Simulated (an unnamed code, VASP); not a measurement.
Ti2Te2Mo in VASP and in the unnamed code

```
Ti Te Mo
1.0
     3.25455    0.00000    0.00000
    -1.62728    2.81853    0.00000
     0.00000    0.00000   12.14087
Ti Te Mo
2 2 1
Direct
  0.33333 0.66667 0.15703
  0.66667 0.33333 0.84297
  0.66667 0.33333 0.33384
  0.33333 0.66667 0.66616
  0.00000 0.00000 0.00000
```

Alike in both runs: functional PBE; k mesh 5 × 5 × 2; occupations gaussian, width 0.2 eV; no spin polarisation.

The unnamed code relaxed the structure, and its values are those at the end. VASP's run is a single point on that final structure, the one shown.

|  | VASP | unnamed code |
| --- | --- | --- |
| version | VASP 6.6.1 | unnamed code |
| potentials or method | VASP PAW PBE potentials, release 64 (Ti_sv, Te, Mo_sv) | scalar-relativistic, plane waves, PAW |
| plane-wave cutoff (eV) | 500 | 420 |
| valence electrons in the cell | 50 | 70 |

|  | VASP | unnamed code | unnamed code less VASP |
| --- | --- | --- | --- |
| gap on the k mesh at the Fermi level (eV) | none | none | - |
| pressure (GPa) | 0.3 | 0.3 | -0.01 |
| rms of the force components (eV/Å) | 0.005 | 0.007 | +0.0015 |

A gap of «none» marks a metal or a gap that the smearing closes. VASP's potentials hold 50 valence electrons a cell and the unnamed code's 70, so a difference there can come from the potentials and not from the codes.

The k mesh is coarse, so the values compare programs but aren't converged. Neither program's run includes spin-orbit coupling.

Run times:

|  | VASP | unnamed code |
| --- | --- | --- |
| wall time | not given | 19 s |
| run on | 1 core | 1 thread |
| processor | Intel Xeon (Emerald Rapids) | Intel Xeon 6975P-C (Granite Rapids) |
| launch command | `mpirun -np 1 vasp_std > vasp.out` | `dft run input.yaml --threads 1 --pin off --max-ram 2560MiB --backend cpu --events-out ev --progress --plain --runs-dir out` |

Each time is that of a single run on a shared host, so it is rough. The unnamed code's time covers its whole relaxation, of 10 steps. The unnamed code was a development build. These times show the scale of the cost.
